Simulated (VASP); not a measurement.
Wanted: the native input for a VASP 6.6.1 run.

```
Task                   : single point
Functional             : PBE
Potentials or basis    : VASP PAW PBE potentials, release 64 (Ga_d, Cl)
Cutoff                 : 500 eV
k mesh                 : 4 × 4 × 4
Occupations            : gaussian, width 0.1 eV
Spin                   : no spin polarisation
Dipole correction      : no
Further INCAR settings : ALGO = Normal; EDIFF = 1e-06; NBANDS = 58
```

The structure of Ga2Cl3 lies in POSCAR:

```
Ga2Cl3
1.0
    6.3736662026      0.0000000000      0.0000000000
    0.0000000000      6.3736662026      0.0000000000
    0.0000000000      0.0000000000      6.3736662026
Ga Cl
4 6
Direct
    0.2500000000      0.2500000000      0.2500000000
    0.2500000000      0.7500000000      0.7500000000
    0.7500000000      0.7500000000      0.2500000000
    0.7500000000      0.2500000000      0.7500000000
    0.0000000000      0.5000000000      0.5000000000
    0.0000000000      0.5000000000      0.0000000000
    0.5000000000      0.0000000000      0.5000000000
    0.0000000000      0.0000000000      0.5000000000
    0.5000000000      0.0000000000      0.0000000000
    0.5000000000      0.5000000000      0.0000000000
```

These files were run (other wordings do the same):

INCAR

```
SYSTEM = Ga2Cl3
ALGO = Normal
EDIFF = 1E-6
ENCUT = 500
GGA = PE
GGA_COMPAT = .False.
ISIF = 2
ISMEAR = 0
LASPH = .True.
LCHARG = .False.
LREAL = .False.
LWAVE = .False.
NBANDS = 58
NELM = 120
PREC = Accurate
SIGMA = 0.1
```

KPOINTS

```
k-points
0
Gamma
  4 4 4
  0 0 0
```

Potentials or basis: VASP PAW PBE potentials, release 64 (Ga_d, Cl).

Launch:

```sh
$ cat potpaw_PBE.64/Ga_d/POTCAR potpaw_PBE.64/Cl/POTCAR > POTCAR
$ mpirun -np 1 vasp_std > vasp.out
```

Results of the run:

```json
{"Pressure": "4.0 GPa", "Band gap on the k mesh": "zero (bands 47 and 48 overlap by 0.55 eV)"}
```

Caveat: the cell stands under pressure.

Wall time 4.8 min on 1 thread of Intel Xeon 8259CL, on a shared host, peak memory 0.37 GiB.
